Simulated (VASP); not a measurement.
# CO2 (Pbca) in VASP: a series of runs, part 3 of 3

VASP 6.6.1.

## (5) Single point, PBE (20.90 Å³/atom)

This run uses another cell than the first one, of 20.90 Å³/atom.

INCAR

```
SYSTEM = CO2
PREC = Accurate
ENCUT = 520
EDIFF = 1E-6
ISMEAR = 0
SIGMA = 0.05
LREAL = .False.
LASPH = .True.
NELM = 80
ALGO = Normal
ISIF = 2
LWAVE = .False.
LCHARG = .True.
GGA = PE
LELF = .True.
LVHAR = .True.
NBANDS = 44
```

KPOINTS

```
regular mesh
0
Gamma
  4 4 4
  0 0 0
```

POSCAR

```
CO2
1.0
    6.2053714313      0.0000000000      0.0000000000
    0.0000000000      6.2053714313      0.0000000000
    0.0000000000      0.0000000000      6.5119167800
C O
4 8
Direct
    0.0000000000      0.0000000000      0.0000000000
    0.5000000000      0.0000000000      0.5000000000
    0.5000000000      0.5000000000      0.0000000000
    0.0000000000      0.5000000000      0.5000000000
    0.1114834447      0.1114834447      0.1114834447
    0.3885165553      0.8885165553      0.6114834447
    0.6114834447      0.3885165553      0.8885165553
    0.8885165553      0.6114834447      0.3885165553
    0.8885165553      0.8885165553      0.8885165553
    0.6114834447      0.1114834447      0.3885165553
    0.3885165553      0.6114834447      0.1114834447
    0.1114834447      0.3885165553      0.6114834447
```

Potentials or basis: VASP PAW PBE potentials, release 64 (C, O).

Launch:

```
$ cat potpaw_PBE.64/C/POTCAR potpaw_PBE.64/O/POTCAR > POTCAR
$ mpirun -np 1 vasp_std > vasp.out
```

OUTCAR:

```text
SYSTEM = CO2
   PREC = Accurate
   ENCUT = 520
   EDIFF = 1E-6
   ISMEAR = 0
   LREAL = .False.
   LASPH = .True.
   NELM = 80
   ISIF = 2
   GGA = PE

 ion  position               nearest neighbor table
   1  0.000  0.000  0.000-   5 1.22   9 1.22
   2  0.500  0.000  0.500-   6 1.22  10 1.22
   3  0.500  0.500  0.000-   7 1.22  11 1.22
   4  0.000  0.500  0.500-   8 1.22  12 1.22
   5  0.111  0.111  0.111-   1 1.22
   6  0.389  0.889  0.611-   2 1.22
   7  0.611  0.389  0.889-   3 1.22
   8  0.889  0.611  0.389-   4 1.22
   9  0.889  0.889  0.889-   1 1.22
  10  0.611  0.111  0.389-   2 1.22
  11  0.389  0.611  0.111-   3 1.22
  12  0.111  0.389  0.611-   4 1.22

  LATTYP: Found a simple tetragonal cell.
 ALAT       =     6.2053714313
 C/A-ratio  =     1.0494000000

  Lattice vectors:

 A1 = (   6.2053714313,   0.0000000000,   0.0000000000)
 A2 = (   0.0000000000,   6.2053714313,   0.0000000000)
 A3 = (   0.0000000000,   0.0000000000,   6.5119167800)

Analysis of symmetry for initial positions (statically):
=====================================================================
 Subroutine PRICEL returns:
 Original cell was already a primitive cell.

 Routine SETGRP: Setting up the symmetry group for a
 simple tetragonal supercell.

 Subroutine GETGRP returns: Found  8 space group operations
 (whereof  2 operations were pure point group operations)
 out of a pool of 16 trial point group operations.

The static configuration has the point symmetry S_2 .
 The point group associated with its full space group is D_2h.

Analysis of symmetry for dynamics (positions and initial velocities):
=====================================================================
 Subroutine PRICEL returns:
 Original cell was already a primitive cell.

 Routine SETGRP: Setting up the symmetry group for a
 simple tetragonal supercell.

 Subroutine GETGRP returns: Found  8 space group operations
 (whereof  2 operations were pure point group operations)
 out of a pool of 16 trial point group operations.

The dynamic configuration has the point symmetry S_2 .
 The point group associated with its full space group is D_2h.

 Subroutine INISYM returns: Found  8 space group operations
 (whereof  2 operations are pure point group operations),
 and found     1 'primitive' translations

----------------------------------------------------------------------------------------

                                     Primitive cell

  volume of cell :     250.7520

  direct lattice vectors                    reciprocal lattice vectors
     6.205371431  0.000000000  0.000000000     0.161150708  0.000000000  0.000000000
     0.000000000  6.205371431  0.000000000     0.000000000  0.161150708  0.000000000
     0.000000000  0.000000000  6.511916780     0.000000000  0.000000000  0.153564616

  length of vectors
     6.205371431  6.205371431  6.511916780     0.161150708  0.161150708  0.153564616
[... 62 lines left out ...]
  0.000000  0.500000  0.000000      1.000000
  0.250000  0.250000  0.000000      4.000000
[... 16 lines left out ...]
  0.000000  0.500000  0.500000      1.000000
  0.250000  0.250000  0.500000      4.000000
 [... further k-points ...]
   k-points           NKPTS =     27   k-points in BZ     NKDIM =     27   number of bands    NBANDS=     44
   number of dos      NEDOS =    301   number of ions     NIONS =     12
   total plane-waves  NPLWV = 110592
   dimension x,y,z NGX =    48 NGY =   48 NGZ =   48
   dimension x,y,z NGXF=    96 NGYF=   96 NGZF=   96
   ions per type =               4   8
   NGX,Y,Z   is equivalent  to a cutoff of  12.86, 12.86, 12.25 a.u.
   NGXF,Y,Z  is equivalent  to a cutoff of  25.72, 25.72, 24.51 a.u.
 SYSTEM =  CO2
   PREC   = accura    normal or accurate (medium, high low for compatibility)
   ISTART =      0    job   : 0-new  1-cont  2-samecut
   ICHARG =      2    charge: 1-file 2-atom 10-const
   ISPIN  =      1    spin polarized calculation?
   LNONCOLLINEAR =      F non collinear calculations
   LSORBIT =      F    spin-orbit coupling
   LASPH  =      T    aspherical Exc in radial PAW
   ENCUT  =  520.0 eV  38.22 Ry    6.18 a.u.  11.54 11.54 12.11*2*pi/ulx,y,z
   NELM   =     80;   NELMIN=  2; NELMDL= -5     # of ELM steps
   EDIFF  = 0.1E-05   stopping-criterion for ELM
   LREAL  =      F    real-space projection
   EDIFFG = 0.1E-04   stopping-criterion for IOM
   NSW    =      0    number of steps for IOM
   IBRION =     -1    ionic relax: 0-MD 1-quasi-New 2-CG
   NFREE  =      0    steps in history (QN), initial steepest desc. (CG)
   ISIF   =      2    stress and relaxation
   ISYM   =      2    0-nonsym 1-usesym 2-fastsym
   POTIM  = 0.5000    time-step for ionic-motion
   TEBEG  =    0.0;   TEEND  =   0.0 temperature during run
   PSTRESS=    0.0 pullay stress
   NELECT =      64.0000    total number of electrons
   NUPDOWN=      -1.0000    fix difference up-down
   EMIN   =  10.00;   EMAX   =-10.00  energy-range for DOS
   EFERMI =   0.00;   METHOD = LEGACY
   ISMEAR =     0;   SIGMA  =   0.05  broadening in eV -4-tet -1-fermi 0-gaus
   EFERMI_NEDOS =   21; number of points for ismear=-14 and -15
   IALGO  =     38    algorithm
   IMIX   =      4    mixing-type and parameters
     AMIX     =   0.40;   BMIX     =  1.00
     AMIX_MAG =   1.60;   BMIX_MAG =  1.00
  volume/ion in A,a.u.               =      20.90       141.01
  Fermi-wavevector in a.u.,A,eV,Ry     =   1.038453  1.962391 14.672303  1.078384
  Thomas-Fermi vector in A             =   2.172938
   LORBIT       =      0    0 simple, 1 ext, 2 COOP (PROOUT), +10 PAW based schemes
   GGA     = PE    functional components
   LHFCALC =     F    Hartree Fock is set to
   AEXX    =    0.0000 exact exchange contribution
   IVDW    =     0    specifies the selected vdW correction
   LEPSILON=     F    determine dielectric tensor
   LRPA    =     F    only Hartree local field effects (RPA)
 non-spin polarized calculation
 Gauss-broadening in eV      SIGMA  =   0.05
  energy-cutoff  :      520.00
  volume of cell :      250.75
 maximum number of plane-waves:      6784
 NGX is ok and might be reduce to    48

 number of electron      63.9999991 magnetization

 Free energy of the ion-electron system (eV)
  ---------------------------------------------------
  ext. energy  EPLUGINS =         0.00000000
  ---------------------------------------------------
  free energy    TOTEN  =       -91.60087273 eV

  energy without entropy =      -91.60087273  energy(sigma->0) =      -91.60087273

 E-fermi :  -5.0090     XC(G=0):  -6.4794

 val. band max:       -5.2210710583   @ k =   0.0000   0.0000   0.0000
 cond. band min:       0.9906402167   @ k =   0.0000   0.0000   0.0000
 fundamental gap:      6.2117112749
 Fermi energy:        -5.0089856117

 k-point     1 :       0.0000    0.0000    0.0000
  band No.  band energies     occupation
      1     -25.0245      2.00000
      2     -24.9657      2.00000
      3     -24.9584      2.00000
      4     -24.9574      2.00000
      5     -23.9920      2.00000
      6     -23.9859      2.00000
[... 1117 lines left out ...]
     43       3.8551      0.00000
     44       3.8551      0.00000

 [... further k-points ...]

------------------------ aborting loop because EDIFF is reached ----------------------------------------

  FORCE on cell =-STRESS in cart. coord.  units (eV):
  Direction    XX          YY          ZZ          XY          YZ          ZX
  --------------------------------------------------------------------------------------
  -------------------------------------------------------------------------------------
  Total      -12.1225708    -12.1114180    -13.4576187      0.0000000      0.0000000      0.0000000
  in kB      -77.4570415    -77.3857807    -85.9873163      0.0000000      0.0000000      0.0000000
  external PRESSURE =     -80.2767128 kB  Pullay stress =       0.0000000 kB

 VOLUME and BASIS-vectors are now :
 -----------------------------------------------------------------------------
  energy-cutoff  :      520.00
  volume of cell :      250.75
      direct lattice vectors                 reciprocal lattice vectors
     6.205371431  0.000000000  0.000000000     0.161150708  0.000000000  0.000000000
     0.000000000  6.205371431  0.000000000     0.000000000  0.161150708  0.000000000
     0.000000000  0.000000000  6.511916780     0.000000000  0.000000000  0.153564616

 POSITION                                       TOTAL-FORCE (eV/Angst)
 -----------------------------------------------------------------------------------
      0.00000      0.00000      0.00000         0.000000      0.000000      0.000000
      3.10269      0.00000      3.25596         0.000000      0.000000      0.000000
      3.10269      3.10269      0.00000         0.000000      0.000000      0.000000
      0.00000      3.10269      3.25596         0.000000      0.000000      0.000000
      0.69180      0.69180      0.72597        -2.111400     -2.107289     -2.220558
      2.41089      5.51358      3.98193         2.111400      2.107289     -2.220558
      3.79448      2.41089      5.78595        -2.111400      2.107289      2.220558
      5.51358      3.79448      2.52999         2.111400     -2.107289      2.220558
      5.51358      5.51358      5.78595         2.111400      2.107289      2.220558
      3.79448      0.69180      2.52999        -2.111400     -2.107289      2.220558
      2.41089      3.79448      0.72597         2.111400     -2.107289     -2.220558
      0.69180      2.41089      3.98193        -2.111400      2.107289     -2.220558
 -----------------------------------------------------------------------------------
    total drift:                               -0.000000      0.000000      0.000000

  FREE ENERGIE OF THE ION-ELECTRON SYSTEM (eV)
  ---------------------------------------------------
  free  energy   TOTEN  =       -91.6008727346 eV

  energy  without entropy=      -91.6008727346  energy(sigma->0) =      -91.60087273
```

Run time: 3.8 min. Hardware: 1 thread of Oxide Virtual Turin-like, shared host; peak memory 0.39 GiB.

Results:

```yaml
Free_energy: -91.6009 eV
Pressure: -8.0 GPa
Largest_force: 3.719 eV/Å
Band_gap_on_the_k_mesh: 6.21 eV
```

Forces on the atoms (eV/Å):
```
C    0.000  0.000  0.000
C    0.000  0.000  0.000
C    0.000  0.000  0.000
C    0.000  0.000  0.000
O   -2.111 -2.107 -2.221
O    2.111  2.107 -2.221
O   -2.111  2.107  2.221
O    2.111 -2.107  2.221
O    2.111  2.107  2.221
O   -2.111 -2.107  2.221
O    2.111 -2.107 -2.221
O   -2.111  2.107 -2.221
```

Levels at points of the mesh, in eV from the valence-band top:
| k point | band 30 | band 31 | band 32 | band 33 | band 34 | band 35 |
| --- | --- | --- | --- | --- | --- | --- |
| (0.00, 0.00, 0.00) | -0.10 | -0.05 | 0.00 | 6.21 | 7.40 | 7.44 |
| (0.50, 0.00, 0.00) | -0.15 | -0.07 | -0.07 | 7.41 | 7.41 | 7.42 |
| (0.00, 0.50, 0.00) | -0.15 | -0.06 | -0.06 | 7.39 | 7.39 | 7.42 |
| (0.50, 0.50, 0.00) | -0.15 | -0.15 | -0.15 | 7.39 | 7.39 | 7.39 |
| (0.00, 0.00, 0.50) | -0.16 | -0.05 | -0.05 | 7.31 | 7.31 | 7.40 |
| (0.50, 0.00, 0.50) | -0.14 | -0.14 | -0.14 | 7.40 | 7.40 | 7.40 |
| (0.00, 0.50, 0.50) | -0.15 | -0.15 | -0.15 | 7.40 | 7.40 | 7.40 |
| (0.50, 0.50, 0.50) | -0.15 | -0.15 | -0.15 | 7.40 | 7.40 | 7.40 |

Caveat: the cell stands under tension; this functional lacks dispersion, which holds the molecules together, so the pressure and a relaxed volume are unreliable; forces of over 1 eV/Å act on the atoms, so gaps and moduli don't describe the material at rest.

## (6) Single point, PBE (20.90 Å³/atom)

This run uses another cell than the first one, of 20.90 Å³/atom.

INCAR

```
ALGO = Normal
EDIFF = 1E-6
ENCUT = 520
GGA = PE
ISIF = 2
ISMEAR = 0
LASPH = True
LCHARG = False
LREAL = False
LWAVE = False
NBANDS = 44
NELM = 60
PREC = Accurate
SIGMA = 0.05
```

KPOINTS

```
k-points
0
Gamma
  4 4 4
```

POSCAR, as its differences from that of step 5:

```diff
@@ -2,5 +2,5 @@
 1.0
-    6.2053714313      0.0000000000      0.0000000000
-    0.0000000000      6.2053714313      0.0000000000
-    0.0000000000      0.0000000000      6.5119167800
+    6.1063204101      0.0000000000      0.0000000000
+    0.0000000000      6.1063204101      0.0000000000
+    0.0000000000      0.0000000000      6.7248906676
 C O
```

Potentials or basis: VASP PAW PBE potentials, release 64 (C, O).

Launch:

```
$ cat potpaw_PBE.64/C/POTCAR potpaw_PBE.64/O/POTCAR > POTCAR
$ mpirun -np 1 vasp_std > vasp.out
```

Run time: 3.4 min. Hardware: 1 thread of Oxide Virtual Turin-like, shared host; peak memory 0.41 GiB.

Results (log left out):

```yaml
Free_energy: -91.5346 eV
Pressure: -8.3 GPa
Largest_force: 3.864 eV/Å
Band_gap_on_the_k_mesh: 6.17 eV
```

Forces on the atoms (eV/Å):
```
C    0.000  0.000  0.000
C    0.000  0.000  0.000
C    0.000  0.000  0.000
C    0.000  0.000  0.000
O   -2.156 -2.147 -2.381
O    2.156  2.147 -2.381
O   -2.156  2.147  2.381
O    2.156 -2.147  2.381
O    2.156  2.147  2.381
O   -2.156 -2.147  2.381
O    2.156 -2.147 -2.381
O   -2.156  2.147 -2.381
```

Stress tensor (GPa, compression positive):
```
-7.74  0.00  0.00
 0.00 -7.71  0.00
 0.00  0.00 -9.52
```

Levels at points of the mesh, in eV from the valence-band top:
| k point | band 28 | band 29 | band 30 | band 31 | band 32 | band 33 | band 34 | band 35 | band 36 | band 37 |
| --- | --- | --- | --- | --- | --- | --- | --- | --- | --- | --- |
| (0.00, 0.00, 0.00) | -0.15 | -0.13 | -0.12 | -0.10 | 0.00 | 6.17 | 7.31 | 7.39 | 7.43 | 7.43 |
| (0.50, 0.00, 0.00) | -0.20 | -0.17 | -0.17 | -0.10 | -0.10 | 7.39 | 7.39 | 7.40 | 7.40 | 7.49 |
| (0.00, 0.50, 0.00) | -0.20 | -0.17 | -0.17 | -0.09 | -0.09 | 7.32 | 7.32 | 7.41 | 7.41 | 7.52 |
| (0.50, 0.50, 0.00) | -0.20 | -0.16 | -0.16 | -0.16 | -0.16 | 7.33 | 7.33 | 7.33 | 7.33 | 7.72 |
| (0.00, 0.00, 0.50) | -0.21 | -0.19 | -0.19 | -0.06 | -0.06 | 7.21 | 7.21 | 7.34 | 7.34 | 7.48 |
| (0.50, 0.00, 0.50) | -0.21 | -0.16 | -0.16 | -0.16 | -0.16 | 7.36 | 7.36 | 7.36 | 7.36 | 7.68 |
| (0.00, 0.50, 0.50) | -0.20 | -0.16 | -0.16 | -0.16 | -0.16 | 7.35 | 7.35 | 7.35 | 7.35 | 7.68 |
| (0.50, 0.50, 0.50) | -0.22 | -0.15 | -0.15 | -0.15 | -0.15 | 7.35 | 7.35 | 7.35 | 7.35 | 7.81 |

Caveat: the cell stands under tension; this functional lacks dispersion, which holds the molecules together, so the pressure and a relaxed volume are unreliable; forces of over 1 eV/Å act on the atoms, so gaps and moduli don't describe the material at rest. A k mesh can miss the band edges.

## (7) The runs side by side

```csv
cell,gap on the mesh (eV),pressure (GPa),largest force (eV/Å)
"a = 6.024, b = 6.024, c = 6.322 Å, 12 atoms",6.49,-1.7,0.68
"a = 6.213, b = 6.213, c = 6.679 Å, 12 atoms",6.11,-9.7,4.59
"a = 6.408, b = 6.408, c = 6.106 Å, 12 atoms",6.21,-8.0,3.72
"a = 6.205, b = 6.205, c = 6.512 Å, 12 atoms",6.21,-8.0,3.72
"a = 6.106, b = 6.106, c = 6.725 Å, 12 atoms",6.17,-8.3,3.86
```

Alike in all rows: task single point; level PBE; potentials or basis VASP PAW PBE potentials, release 64 (C, O); no spin polarisation; k mesh 4 × 4 × 4; cutoff (eV) 520; smearing gaussian 0.05 eV.

Caveats: this functional lacks dispersion, which holds the molecules together, so the pressure and a relaxed volume are unreliable; the cell stands under tension (at least some runs); forces of over 1 eV/Å act on the atoms, so gaps and moduli don't describe the material at rest (at least some runs).

Total energies depend on the potentials used, so only differences within one code and one set of settings carry meaning.
